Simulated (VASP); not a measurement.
# Hf (Pm-3n) in VASP: notebook, part 2 of 2

VASP 6.6.1. Earlier steps stand in the parts before.

**3. Relaxation of cell and atoms, LDA**

This run uses another cell than the first one, of 22.38 Å³/atom.

The input, INCAR:

```
PREC     = Accurate       # precision mode
ENCUT    = 500            # plane-wave cutoff, eV
EDIFF    = 1E-7           # SCF threshold, eV
ISMEAR   = -1             # smearing method
SIGMA    = 0.1            # smearing width, eV
LREAL    = F              # projectors in reciprocal space
LASPH    = T              # aspherical terms in the spheres
NELM     = 120            # most SCF steps
ALGO     = Normal         # electronic algorithm
ISIF     = 3              # what is computed and relaxed
LWAVE    = F              # write WAVECAR
LCHARG   = F              # write CHGCAR
GGA      = CA             # functional
IBRION   = 2              # ionic algorithm
NSW      = 80             # ionic steps
EDIFFG   = -0.01          # ionic threshold
GGA_COMPAT= F            
NELMIN   = 4
```

The input, KPOINTS:

```
Automatic mesh
0
Gamma
  5 5 5
```

The input, POSCAR:

```
Hf
1.0
    5.6361846402      0.0000000000      0.0000000000
    0.0000000000      5.6361846402      0.0000000000
    0.0000000000      0.0000000000      5.6361846402
Hf
8
Direct
    0.0000000000      0.0000000000      0.0000000000
    0.5000000000      0.5000000000      0.5000000000
    0.2500000000      0.0000000000      0.5000000000
    0.7500000000      0.0000000000      0.5000000000
    0.5000000000      0.2500000000      0.0000000000
    0.5000000000      0.7500000000      0.0000000000
    0.0000000000      0.5000000000      0.2500000000
    0.0000000000      0.5000000000      0.7500000000
```

Potentials or basis: VASP PAW LDA potentials, release 64 (Hf_pv).

Command:

```sh
$ cat potpaw_LDA.64/Hf_pv/POTCAR > POTCAR
$ mpirun -np 1 vasp_std > vasp.out
```

OUTCAR:

```text
PREC = Accurate
   ENCUT = 500
   EDIFF = 1E-7
   ISMEAR = -1
   LREAL = F
   LASPH = T
   NELM = 120
   ISIF = 3
   GGA = CA
   IBRION = 2
   NSW = 80
   EDIFFG = -0.01
   NELMIN = 4

 ion  position               nearest neighbor table
   1  0.000  0.000  0.000-   3 3.15   4 3.15   5 3.15   6 3.15   7 3.15   8 3.15   3 3.15   4 3.15
                             7 3.15   8 3.15   5 3.15   6 3.15
   2  0.500  0.500  0.500-   3 3.15   4 3.15   5 3.15   6 3.15   7 3.15   8 3.15   5 3.15   6 3.15
                             3 3.15   4 3.15   7 3.15   8 3.15
   3  0.250  0.000  0.500-   4 2.82   4 2.82   1 3.15   1 3.15   2 3.15   2 3.15   8 3.45   5 3.45
                             5 3.45   6 3.45   6 3.45   7 3.45   8 3.45   7 3.45
   4  0.750  0.000  0.500-   3 2.82   3 2.82   1 3.15   1 3.15   2 3.15   2 3.15   8 3.45   5 3.45
                             5 3.45   6 3.45   6 3.45   7 3.45   8 3.45   7 3.45
   5  0.500  0.250  0.000-   6 2.82   6 2.82   1 3.15   2 3.15   2 3.15   1 3.15   8 3.45   4 3.45
                             3 3.45   4 3.45   3 3.45   7 3.45   7 3.45   8 3.45
   6  0.500  0.750  0.000-   5 2.82   5 2.82   1 3.15   2 3.15   2 3.15   1 3.15   8 3.45   4 3.45
                             3 3.45   4 3.45   3 3.45   7 3.45   7 3.45   8 3.45
   7  0.000  0.500  0.250-   8 2.82   8 2.82   1 3.15   2 3.15   1 3.15   2 3.15   3 3.45   4 3.45
                             5 3.45   3 3.45   4 3.45   6 3.45   5 3.45   6 3.45
   8  0.000  0.500  0.750-   7 2.82   7 2.82   1 3.15   2 3.15   1 3.15   2 3.15   3 3.45   4 3.45
                             5 3.45   3 3.45   4 3.45   6 3.45   5 3.45   6 3.45

  LATTYP: Found a simple cubic cell.
 ALAT       =     5.6361846402

  Lattice vectors:

 A1 = (   5.6361846402,   0.0000000000,   0.0000000000)
 A2 = (   0.0000000000,   5.6361846402,   0.0000000000)
 A3 = (   0.0000000000,   0.0000000000,   5.6361846402)

Analysis of symmetry for initial positions (statically):
=====================================================================
 Subroutine PRICEL returns:
 Original cell was already a primitive cell.

 Routine SETGRP: Setting up the symmetry group for a
 simple cubic supercell.

 Subroutine GETGRP returns: Found 48 space group operations
 (whereof 24 operations were pure point group operations)
 out of a pool of 48 trial point group operations.

[... 126 lines left out ...]
   EMIN   =  10.00;   EMAX   =-10.00  energy-range for DOS
   EFERMI =   0.00;   METHOD = LEGACY
   ISMEAR =    -1;   SIGMA  =   0.10  broadening in eV -4-tet -1-fermi 0-gaus
   EFERMI_NEDOS =   21; number of points for ismear=-14 and -15
   IALGO  =     38    algorithm
   IMIX   =      4    mixing-type and parameters
     AMIX     =   0.40;   BMIX     =  1.00
     AMIX_MAG =   1.60;   BMIX_MAG =  1.00
  volume/ion in A,a.u.               =      22.38       151.03
  Fermi-wavevector in a.u.,A,eV,Ry     =   1.251564  2.365112 21.312324  1.566412
  Thomas-Fermi vector in A             =   2.385505
   LORBIT       =      0    0 simple, 1 ext, 2 COOP (PROOUT), +10 PAW based schemes
   GGA     = CA    functional components
   LHFCALC =     F    Hartree Fock is set to
   AEXX    =    0.0000 exact exchange contribution
   IVDW    =     0    specifies the selected vdW correction
   LEPSILON=     F    determine dielectric tensor
   LRPA    =     F    only Hartree local field effects (RPA)
 conjugate gradient relaxation of ions
 non-spin polarized calculation
  energy-cutoff  :      500.00
  volume of cell :      179.04
 maximum number of plane-waves:      4567
 NGX is ok and might be reduce to    42

--------------------------------------- Ionic step        1  -------------------------------------------

 number of electron      80.0000004 magnetization

 Free energy of the ion-electron system (eV)
  ---------------------------------------------------
  ext. energy  EPLUGINS =         0.00000000
  ---------------------------------------------------
  free energy    TOTEN  =       -83.82615724 eV

  energy without entropy =      -83.26624917  energy(sigma->0) =      -83.54620321

------------------------ aborting loop because EDIFF is reached ----------------------------------------

  FORCE on cell =-STRESS in cart. coord.  units (eV):
  Direction    XX          YY          ZZ          XY          YZ          ZX
  --------------------------------------------------------------------------------------
  -------------------------------------------------------------------------------------
  Total       -8.5802513     -8.5802513     -8.5802513     -0.0000000      0.0000000      0.0000000
  in kB      -76.7812104    -76.7812104    -76.7812104     -0.0000000      0.0000000      0.0000000
  external PRESSURE =     -76.7812104 kB  Pullay stress =       0.0000000 kB
[... 113 lines left out ...]
--------------------------------------- Ionic step        4  -------------------------------------------

 number of electron      79.9999995 magnetization

 Free energy of the ion-electron system (eV)
  ---------------------------------------------------
  ext. energy  EPLUGINS =         0.00000000
  ---------------------------------------------------
  free energy    TOTEN  =       -84.17544565 eV

  energy without entropy =      -83.69265231  energy(sigma->0) =      -83.93404898

 E-fermi :   4.8412     XC(G=0): -11.8232

 val. band max:        4.8317291083   @ k =   0.4000   0.4000   0.4000
 cond. band min:       4.8478496595   @ k =   0.4000   0.4000   0.4000
 fundamental gap:      0.0161205512
 Fermi energy:         4.8412365660

 k-point     1 :       0.0000    0.0000    0.0000
  band No.  band energies     occupation
      1     -25.6649      2.00000
      2     -25.6649      2.00000
      3     -25.5350      2.00000
      4     -25.3098      2.00000
      5     -25.3098      2.00000
      6     -25.3098      2.00000
[... 534 lines left out ...]
  FREE ENERGIE OF THE ION-ELECTRON SYSTEM (eV)
  ---------------------------------------------------
  free  energy   TOTEN  =       -84.1754456486 eV

  energy  without entropy=      -83.6926523120  energy(sigma->0) =      -83.93404898

 reached required accuracy - stopping structural energy minimisation
```

CONTCAR:

```text
Hf
   1.00000000000000
     5.4871185948499681    0.0000000000000000    0.0000000000000000
    -0.0000000000000000    5.4871185948499681    0.0000000000000000
     0.0000000000000000    0.0000000000000000    5.4871185948499681
  Hf
     8
Direct
     1.0000000000000000    1.0000000000000000    0.0000000000000000
     0.5000000000000000    0.5000000000000000    0.5000000000000000
     0.2500000000000000    1.0000000000000000    0.5000000000000000
     0.7500000000000000    0.0000000000000000    0.5000000000000000
     0.5000000000000000    0.2500000000000000    0.0000000000000000
     0.5000000000000000    0.7500000000000000    1.0000000000000000
     0.0000000000000000    0.5000000000000000    0.2500000000000000
     1.0000000000000000    0.5000000000000000    0.7500000000000000

  0.00000000E+00  0.00000000E+00  0.00000000E+00
  0.00000000E+00  0.00000000E+00  0.00000000E+00
  0.00000000E+00  0.00000000E+00  0.00000000E+00
  0.00000000E+00  0.00000000E+00  0.00000000E+00
  0.00000000E+00  0.00000000E+00  0.00000000E+00
  0.00000000E+00  0.00000000E+00  0.00000000E+00
  0.00000000E+00  0.00000000E+00  0.00000000E+00
  0.00000000E+00  0.00000000E+00  0.00000000E+00
```

Wall time 5.2 min (1 thread of Intel Xeon (Emerald Rapids), shared host); peak memory 0.24 GiB.

What came out:

```
Free energy                           : -84.1754 eV
Relaxed volume                        : 20.65 Å³/atom
Relaxed cell                          : a = 5.487 Å, b = 5.487 Å, c = 5.487 Å, α = 90.00°, β = 90.00°, γ = 90.00°
Space group after relaxing (to 0.1 Å) : Pm-3n (No. 223)
Energy gained by relaxing             : 43.7 meV/atom
Ionic steps                           : 4
Pressure after relaxing               : 0.0 GPa
Band gap on the k mesh                : zero (bands 40 and 41 overlap by 0.57 eV)
```

The path:
```
step  energy change (eV)  largest force (eV/Å)  pressure (GPa)  volume (Å³)
   1              0.0000                0.0000           -7.68       179.04
   2              0.0222                0.0000            9.99       152.66
   3             -0.3492                0.0000           -0.13       165.47
   4             -0.3493                0.0000            0.05       165.21
```

Final structure:
```xyz
8
Lattice="5.4871 0.0000 0.0000 0.0000 5.4871 0.0000 0.0000 0.0000 5.4871" Properties=species:S:1:pos:R:3 pbc="T T T"
Hf    5.4871    5.4871    0.0000
Hf    2.7436    2.7436    2.7436
Hf    1.3718    5.4871    2.7436
Hf    4.1153    0.0000    2.7436
Hf    2.7436    1.3718    0.0000
Hf    2.7436    4.1153    5.4871
Hf    0.0000    2.7436    1.3718
Hf    5.4871    2.7436    4.1153
```

Levels at points of the mesh, in eV from the Fermi level:
```
           k point  band 39  band 40  band 41  band 42  band 43  band 44
(0.00, 0.00, 0.00)    -0.45    -0.45    -0.45    -0.26     0.13     0.13
```

Caveat: spin-orbit coupling is left out, which moves the levels of the heavy elements.
